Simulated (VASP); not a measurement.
# InP (P1) in VASP: single point with PBEsol

Aim: the single point of InP with PBEsol.

All numbers are computed with VASP 6.6.1; they aren't measurements. Logs are shortened: lines on timing, memory, paths and dates and some standing lists are left out, and cuts for length are marked.

### Step 1. The cell of the first run

The typed cell holds 16 atoms: a = 8.075 Å, b = 8.075 Å, c = 8.075 Å, α = 60.00°, β = 60.00°, γ = 60.00°.

### Step 2. Single point, PBEsol (dynamics (nvt langevin) at 200 K, volume x 1.0, from the last frame before)

File INCAR:

```
SYSTEM = InP
PREC = Accurate
ENCUT = 520
EDIFF = 1E-7
ISMEAR = -1
SIGMA = 0.05
LREAL = Auto
LASPH = .True.
NELM = 100
ALGO = Normal
ISIF = 2
LWAVE = .False.
LCHARG = .False.
GGA = PS
NBANDS = 86
```

File KPOINTS:

```
Automatic mesh
0
Gamma
  2 2 2
  0.5 0.5 0.5
```

File POSCAR:

```
InP
1.0
    0.0000000000      5.7100000000     -5.7100000000
   -5.7100000000      0.0000000000     -5.7100000000
   -5.7100000000      5.7100000000      0.0000000000
In P
8 8
Direct
    0.4989452715      0.4954147986      0.0060135727
   -0.0065338879      0.5053608581     -0.0028007881
    0.5051035902      0.0069505254     -0.0095144483
    0.0133450088     -0.0058789842     -0.0088730298
    0.4960402802      0.4992618214      0.4984695271
   -0.0041083187      0.4954638354      0.5078655867
    0.5084742557      0.0003201401      0.4921838879
   -0.0026094571      0.0011539405      0.4954537653
    0.7423981611      0.7418415937      0.2603480736
    0.2429579685      0.7524089317      0.2538507881
    0.7567898424      0.2679189142      0.2153273205
    0.2566926445      0.2311896673      0.2656672504
    0.7495420315      0.7517064799      0.7538730298
    0.2501269702      0.7360781086      0.7556397548
    0.7482624343      0.2339659370      0.7579186515
    0.2542300350      0.2691929072      0.7455480736
```

Potentials or basis: VASP PAW PBE potentials, release 64 (In_d, P).

Command:

```
> cat potpaw_PBE.64/In_d/POTCAR potpaw_PBE.64/P/POTCAR > POTCAR
> mpirun -np 1 vasp_std > vasp.out
```

OUTCAR:

```text
SYSTEM = InP
   PREC = Accurate
   ENCUT = 520
   EDIFF = 1E-7
   ISMEAR = -1
   LREAL = Auto
   LASPH = .True.
   NELM = 100
   ISIF = 2
   GGA = PS

 ion  position               nearest neighbor table
   1  0.499  0.495  0.006-  11 2.68  14 2.85  10 2.88  12 2.89  13 2.89  15 2.91   7 3.96   4 3.98
                             5 3.98   3 3.98   2 4.00   6 4.02
   2  0.993  0.505  0.997-  11 2.71  13 2.78  14 2.78  16 2.79   9 2.85  12 3.04   6 3.98   3 4.00
                             1 4.00   4 4.00
   3  0.505  0.007  0.990-  15 2.69  13 2.81  16 2.83  12 2.86   9 2.90  10 2.95   5 3.97   1 3.98
                             8 3.99   2 4.00   4 4.02
   4  0.013  0.994  0.991-  10 2.81  14 2.82  15 2.85  11 2.85  16 2.95   9 2.99   1 3.98   6 3.98
                             2 4.00   7 4.01   3 4.02
   5  0.496  0.499  0.498-  16 2.70   9 2.79  14 2.82  10 2.84  15 2.92  11 2.95   3 3.97   1 3.98
                             7 4.01   6 4.02
   6  0.996  0.495  0.508-  16 2.84   9 2.86  13 2.87  10 2.88  12 2.89  15 2.91   4 3.98   2 3.98
                             7 4.01   5 4.02   1 4.02
   7  0.508  0.000  0.492-  12 2.73   9 2.80  13 2.87  11 2.95  16 2.98  14 2.98   1 3.96   8 3.96
                             5 4.01   6 4.01   4 4.01
   8  0.997  0.001  0.495-  12 2.80  10 2.80  15 2.83  13 2.84  14 2.93  11 2.98   7 3.96   3 3.99

   9  0.742  0.742  0.260-   5 2.79   7 2.80   2 2.85   6 2.86   3 2.90   4 2.99
  10  0.243  0.752  0.254-   8 2.80   4 2.81   5 2.84   6 2.88   1 2.88   3 2.95
  11  0.757  0.268  0.215-   1 2.68   2 2.71   4 2.85   5 2.95   7 2.95   8 2.98
  12  0.257  0.231  0.266-   7 2.73   8 2.80   3 2.86   1 2.89   6 2.89   2 3.04
  13  0.750  0.752  0.754-   2 2.78   3 2.81   8 2.84   6 2.87   7 2.87   1 2.89
  14  0.250  0.736  0.756-   2 2.78   4 2.82   5 2.82   1 2.85   8 2.93   7 2.98
  15  0.748  0.234  0.758-   3 2.69   8 2.83   4 2.85   6 2.91   1 2.91   5 2.92
  16  0.254  0.269  0.746-   5 2.70   2 2.79   3 2.83   6 2.84   4 2.95   7 2.98

  LATTYP: Found a face centered cubic cell.
 ALAT       =    11.4200000000

  Lattice vectors:

 A1 = (   0.0000000000,   5.7100000000,  -5.7100000000)
 A2 = (  -5.7100000000,   0.0000000000,  -5.7100000000)
 A3 = (  -5.7100000000,   5.7100000000,   0.0000000000)

Analysis of symmetry for initial positions (statically):
=====================================================================
 Subroutine PRICEL returns:
 Original cell was already a primitive cell.

 Routine SETGRP: Setting up the symmetry group for a
 face centered cubic supercell.

 Subroutine GETGRP returns: Found  1 space group operations
 (whereof  1 operations were pure point group operations)
 out of a pool of 48 trial point group operations.

The static configuration has the point symmetry C_1 .

Analysis of symmetry for dynamics (positions and initial velocities):
=====================================================================
 Subroutine PRICEL returns:
 Original cell was already a primitive cell.

 Routine SETGRP: Setting up the symmetry group for a
 face centered cubic supercell.

 Subroutine GETGRP returns: Found  1 space group operations
 (whereof  1 operations were pure point group operations)
 out of a pool of 48 trial point group operations.

The dynamic configuration has the point symmetry C_1 .

 Subroutine INISYM returns: Found  1 space group operations
 (whereof  1 operations are pure point group operations),
 and found     1 'primitive' translations

----------------------------------------------------------------------------------------

                                     Primitive cell

  volume of cell :     372.3388

  direct lattice vectors                    reciprocal lattice vectors
     0.000000000  5.710000000 -5.710000000     0.087565674  0.087565674 -0.087565674
    -5.710000000  0.000000000 -5.710000000    -0.087565674 -0.087565674 -0.087565674
    -5.710000000  5.710000000  0.000000000    -0.087565674  0.087565674  0.087565674

  length of vectors
     8.075159441  8.075159441  8.075159441     0.151668197  0.151668197  0.151668197

  position of ions in fractional coordinates (direct lattice)
     0.498945271  0.495414799  0.006013573
     0.993466112  0.505360858  0.997199212
     0.505103590  0.006950525  0.990485552
     0.013345009  0.994121016  0.991126970
     0.496040280  0.499261821  0.498469527
     0.995891681  0.495463835  0.507865587
[... 8 lines left out ...]
     0.748262434  0.233965937  0.757918651
     0.254230035  0.269192907  0.745548074

  ion indices of the primitive-cell ions
   primitive index   ion index
                 1           1
                 2           2
                 3           3
                 4           4
                 5           5
                 6           6
[... 8 lines left out ...]
                15          15
                16          16

----------------------------------------------------------------------------------------

 KPOINTS: Automatic mesh

Automatic generation of k-mesh.
 Grid dimensions read from file:
 generate k-points for:    2    2    2

 Generating k-lattice:

  Cartesian coordinates                     Fractional coordinates (reciprocal lattice)
     0.043782837  0.043782837 -0.043782837     0.500000000  0.000000000  0.000000000
    -0.043782837 -0.043782837 -0.043782837     0.000000000  0.500000000  0.000000000
    -0.043782837  0.043782837  0.043782837     0.000000000  0.000000000  0.500000000

  Length of vectors
     0.075834098  0.075834098  0.075834098

  Shift w.r.t. Gamma in fractional coordinates (k-lattice)
     0.500000000  0.500000000  0.500000000

 Subroutine IBZKPT returns following result:
 ===========================================

 Found     16 irreducible k-points:

 Following reciprocal coordinates:
            Coordinates               Weight
  0.250000  0.250000  0.250000      2.000000
  0.250000  0.000000  0.000000      2.000000
  0.000000  0.000000 -0.250000      2.000000
  0.000000  0.250000  0.000000      2.000000
 -0.250000  0.250000  0.250000      2.000000
  0.250000 -0.250000  0.250000      2.000000
[... 8 lines left out ...]
  0.000000  0.250000  0.500000      2.000000
  0.500000  0.250000  0.000000      2.000000
   k-points           NKPTS =     16   k-points in BZ     NKDIM =     16   number of bands    NBANDS=     86
   number of dos      NEDOS =    301   number of ions     NIONS =     16
   total plane-waves  NPLWV = 216000
   dimension x,y,z NGX =    60 NGY =   60 NGZ =   60
   dimension x,y,z NGXF=   120 NGYF=  120 NGZF=  120
   ions per type =               8   8
   NGX,Y,Z   is equivalent  to a cutoff of  12.35, 12.35, 12.35 a.u.
   NGXF,Y,Z  is equivalent  to a cutoff of  24.70, 24.70, 24.70 a.u.
 SYSTEM =  InP
   PREC   = accura    normal or accurate (medium, high low for compatibility)
   ISTART =      0    job   : 0-new  1-cont  2-samecut
   ICHARG =      2    charge: 1-file 2-atom 10-const
   ISPIN  =      1    spin polarized calculation?
   LNONCOLLINEAR =      F non collinear calculations
   LSORBIT =      F    spin-orbit coupling
   LASPH  =      T    aspherical Exc in radial PAW
   ENCUT  =  520.0 eV  38.22 Ry    6.18 a.u.  15.01 15.01 15.01*2*pi/ulx,y,z
   NELM   =    100;   NELMIN=  2; NELMDL= -5     # of ELM steps
   EDIFF  = 0.1E-06   stopping-criterion for ELM
   LREAL  =      T    real-space projection
   EDIFFG = 0.1E-05   stopping-criterion for IOM
   NSW    =      0    number of steps for IOM
   IBRION =     -1    ionic relax: 0-MD 1-quasi-New 2-CG
   NFREE  =      0    steps in history (QN), initial steepest desc. (CG)
   ISIF   =      2    stress and relaxation
   ISYM   =      2    0-nonsym 1-usesym 2-fastsym
   POTIM  = 0.5000    time-step for ionic-motion
   TEBEG  =    0.0;   TEEND  =   0.0 temperature during run
   PSTRESS=    0.0 pullay stress
   NELECT =     144.0000    total number of electrons
   NUPDOWN=      -1.0000    fix difference up-down
   EMIN   =  10.00;   EMAX   =-10.00  energy-range for DOS
   EFERMI =   0.00;   METHOD = LEGACY
   ISMEAR =    -1;   SIGMA  =   0.05  broadening in eV -4-tet -1-fermi 0-gaus
   EFERMI_NEDOS =   21; number of points for ismear=-14 and -15
   IALGO  =     38    algorithm
   IMIX   =      4    mixing-type and parameters
     AMIX     =   0.40;   BMIX     =  1.00
     AMIX_MAG =   1.60;   BMIX_MAG =  1.00
  volume/ion in A,a.u.               =      23.27       157.04
  Fermi-wavevector in a.u.,A,eV,Ry     =   1.192750  2.253971 19.356375  1.422653
  Thomas-Fermi vector in A             =   2.328781
   LORBIT       =      0    0 simple, 1 ext, 2 COOP (PROOUT), +10 PAW based schemes
   GGA     = PS    functional components
   LHFCALC =     F    Hartree Fock is set to
   AEXX    =    0.0000 exact exchange contribution
   IVDW    =     0    specifies the selected vdW correction
   LEPSILON=     F    determine dielectric tensor
   LRPA    =     F    only Hartree local field effects (RPA)
 non-spin polarized calculation
  energy-cutoff  :      520.00
  volume of cell :      372.34
 maximum number of plane-waves:     10036
   NGX = 29   NGY = 29   NGZ = 29

 number of electron     144.0000002 magnetization

 Free energy of the ion-electron system (eV)
  ---------------------------------------------------
  ext. energy  EPLUGINS =         0.00000000
  ---------------------------------------------------
  free energy    TOTEN  =       -69.15772422 eV

  energy without entropy =      -69.07311634  energy(sigma->0) =      -69.11542028

 E-fermi :   5.9193     XC(G=0): -10.1334

 val. band max:        5.9181849900   @ k =   0.0000   0.2500   0.0000
 cond. band min:       5.9205071561   @ k =   0.0000   0.0000  -0.2500
 fundamental gap:      0.0023221661
 Fermi energy:         5.9193167099

 k-point     1 :       0.2500    0.2500    0.2500
  band No.  band energies     occupation
      1      -8.3931      2.00000
      2      -8.3823      2.00000
      3      -8.3766      2.00000
      4      -8.2583      2.00000
      5      -8.2508      2.00000
      6      -8.2471      2.00000
[... 76 lines left out ...]
     83       9.4430      0.00000
     84       9.6052      0.00000

 k-point     2 :       0.2500    0.0000    0.0000
  band No.  band energies     occupation
      1      -8.3929      2.00000
      2      -8.3819      2.00000
      3      -8.3761      2.00000
      4      -8.2590      2.00000
      5      -8.2525      2.00000
      6      -8.2463      2.00000
[... 1207 lines left out ...]
     83       9.7369      0.00000
     84       9.8328      0.00000

 k-point    16 :       0.5000    0.2500    0.0000
  band No.  band energies     occupation
      1      -8.3422      2.00000
      2      -8.3356      2.00000
      3      -8.3140      2.00000
      4      -8.2994      2.00000
      5      -8.2803      2.00000
      6      -8.2730      2.00000
[... 76 lines left out ...]
     83       9.7394      0.00000
     84       9.8107      0.00000
 [bands above 84 left out]

------------------------ aborting loop because EDIFF is reached ----------------------------------------

  FORCE on cell =-STRESS in cart. coord.  units (eV):
  Direction    XX          YY          ZZ          XY          YZ          ZX
  --------------------------------------------------------------------------------------
  -------------------------------------------------------------------------------------
  Total      -18.8368219    -18.3153163    -18.0848318      0.0909708      0.2644361     -0.0643757
  in kB      -81.0550158    -78.8109722    -77.8191952      0.3914483      1.1378708     -0.2770094
  external PRESSURE =     -79.2283944 kB  Pullay stress =       0.0000000 kB

 VOLUME and BASIS-vectors are now :
 -----------------------------------------------------------------------------
  energy-cutoff  :      520.00
  volume of cell :      372.34
      direct lattice vectors                 reciprocal lattice vectors
     0.000000000  5.710000000 -5.710000000     0.087565674  0.087565674 -0.087565674
    -5.710000000  0.000000000 -5.710000000    -0.087565674 -0.087565674 -0.087565674
    -5.710000000  5.710000000  0.000000000    -0.087565674  0.087565674  0.087565674

 POSITION                                       TOTAL-FORCE (eV/Angst)
 -----------------------------------------------------------------------------------
     -2.86316      2.88332     -5.67780         0.011076     -0.356172      0.015161
     -8.57962     11.36670     -8.55830        -0.063363      0.143857     -0.203351
     -5.69536      8.53981     -2.92383        -0.097949      0.094910      0.360761
    -11.33577      5.73554     -5.75263        -0.046920     -0.046261      0.058565
     -5.69705      5.67865     -5.68318         0.064244      0.031828     -0.249959
     -5.72901      8.58645     -8.51564         0.070748     -0.101685     -0.068397
[... 8 lines left out ...]
     -5.66366      8.60029     -5.60852         0.095929     -0.011749     -0.406807
     -5.79417      5.70873     -2.98874         0.311007      0.027219      0.277052
 -----------------------------------------------------------------------------------
    total drift:                               -0.000436     -0.014772      0.052389

  FREE ENERGIE OF THE ION-ELECTRON SYSTEM (eV)
  ---------------------------------------------------
  free  energy   TOTEN  =       -69.1577242191 eV

  energy  without entropy=      -69.0731163352  energy(sigma->0) =      -69.11542028
```

Wall time 14 min (1 thread of Intel Xeon Platinum 8488C (Sapphire Rapids), shared host); peak memory 0.65 GiB.

What came out:

```yaml
Free_energy: -69.1577 eV
Pressure: -7.9 GPa
Largest_force: 0.526 eV/Å
Band_gap_on_the_k_mesh: zero (band 72 reaches 5.97 eV, above the bottom of band 73 at 5.67 eV)
```

Forces on the atoms (eV/Å):
```
In   0.011 -0.356  0.015
In  -0.063  0.144 -0.203
In  -0.098  0.095  0.361
In  -0.047 -0.046  0.059
In   0.064  0.032 -0.250
In   0.071 -0.102 -0.068
In  -0.058  0.106  0.084
In  -0.011  0.059  0.015
P    0.110  0.159  0.044
P    0.069 -0.174 -0.088
P   -0.088  0.443  0.268
P   -0.117 -0.182 -0.048
P    0.042 -0.439 -0.028
P   -0.290  0.245 -0.030
P    0.096 -0.012 -0.407
P    0.311  0.027  0.277
```

Stress tensor (GPa, compression positive):
```
-8.11  0.04 -0.03
 0.04 -7.88  0.11
-0.03  0.11 -7.78
```

Caveat: the k points lie up to 0.48 Å⁻¹ apart; the PAW data sets were made with another functional, which shifts forces and pressure a little; spin-orbit coupling is left out, which moves the levels of the heavy elements.
